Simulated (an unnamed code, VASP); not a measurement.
**One calculation of KI, two programs**

POSCAR

```
KI
1.0
    4.2946194323      0.0000000000      0.0000000000
    0.0000000000      4.2946194323      0.0000000000
    0.0000000000      0.0000000000      4.2946194323
K I
1 1
Direct
    0.0000000000      0.0000000000      0.0000000000
    0.5000000000      0.5000000000      0.5000000000
```

The input INCAR.step1:

```
SYSTEM = KI
ALGO = Normal
EDIFF = 1E-4
ENCUT = 600
GGA = PE
ISMEAR = 0
LASPH = .True.
LCHARG = .False.
LREAL = .False.
LWAVE = .True.
NELM = 60
PREC = Accurate
SIGMA = 0.02
```

The input INCAR.step2:

```
SYSTEM = KI
ALGO = Normal
EDIFF = 1E-7
EDIFFG = -0.01
ENCUT = 600
IBRION = 2
ISIF = 3
ISMEAR = 0
ISTART = 1
LASPH = .True.
LCHARG = .False.
LMIXTAU = .True.
LREAL = .False.
LWAVE = .False.
METAGGA = R2SCAN
NELM = 60
NSW = 80
PREC = Accurate
SIGMA = 0.02
```

Contents of KPOINTS:

```
k-points
0
Gamma
  6 6 6
  0 0 0
```

Input for the unnamed code:

```yaml
crystal:
  lattice:
    - [4.2946194323, 0.0, 0.0]
    - [0.0, 4.2946194323, 0.0]
    - [0.0, 0.0, 4.2946194323]
  atoms:
    - { symbol: K, position: [0.0, 0.0, 0.0] }
    - { symbol: I, position: [0.5, 0.5, 0.5] }
basis:
  ecutwfc: 500
kpoints:
  mp_grid: { grid: [6, 6, 6] }
hamiltonian:
  xc: r2scan
scf:
  occupations: { method: gaussian, width: 0.02 }
output:
  forces: true
  stress: true
  eigenvalues: true
relax:
  adjacent_minimum: "off"
  f_tol: 0.01
  max_steps: 60
  cell: { stress_tol: 0.1 }
```

Alike in both runs: task relaxation of cell and atoms; functional r2SCAN; k mesh 6 × 6 × 6; occupations gaussian, width 0.02 eV; no spin polarisation.

|  | VASP | unnamed code |
| --- | --- | --- |
| version | VASP 6.6.1 | unnamed code |
| potentials or method | VASP PAW PBE potentials, release 64 (K_sv, I), cutoff 600 eV | scalar-relativistic, plane waves, PAW |
| valence electrons in the cell | 16 | 26 |

VASP gave:

* gap on the k mesh at the Fermi level, each at its own relaxed structure (eV): 4.03
* relaxed volume (Å³/atom): 39.60
* relaxed length of the cell vector where the two differ most (Å): 4.295

Question: Which values does the unnamed code return?

Answer: gap on the k mesh at the Fermi level, each at its own relaxed structure (eV): 4.04; relaxed volume (Å³/atom): 39.60; relaxed length of the cell vector where the two differ most (Å): 4.295.

VASP's potentials were made for PBE, not for r2SCAN. VASP's potentials hold 16 valence electrons a cell and the unnamed code's 26, so a difference there can come from the potentials and not from the codes.

Neither program's run includes spin-orbit coupling. Noted on VASP's run: the relaxation stopped at its first step, so nothing moved.

Cost of the runs:

|  | unnamed code | VASP |
| --- | --- | --- |
| wall time | 5.8 s | not given |
| run on | 1 thread | 1 core |
| processor | Intel Xeon Platinum 8488C (Sapphire Rapids) | Intel Xeon Platinum 8259CL (Skylake/Cascade Lake) |
| launch command | `dft run input.yaml --threads 1 --pin off --max-ram 2560MiB --backend cpu --events-out ev --progress --plain --runs-dir out` | `mpirun -np 1 vasp_std > vasp.out` |

Each time is that of a single run on a host shared with other jobs, which can slow it. The unnamed code's time covers its whole relaxation, of 2 steps. The unnamed code was a development build.
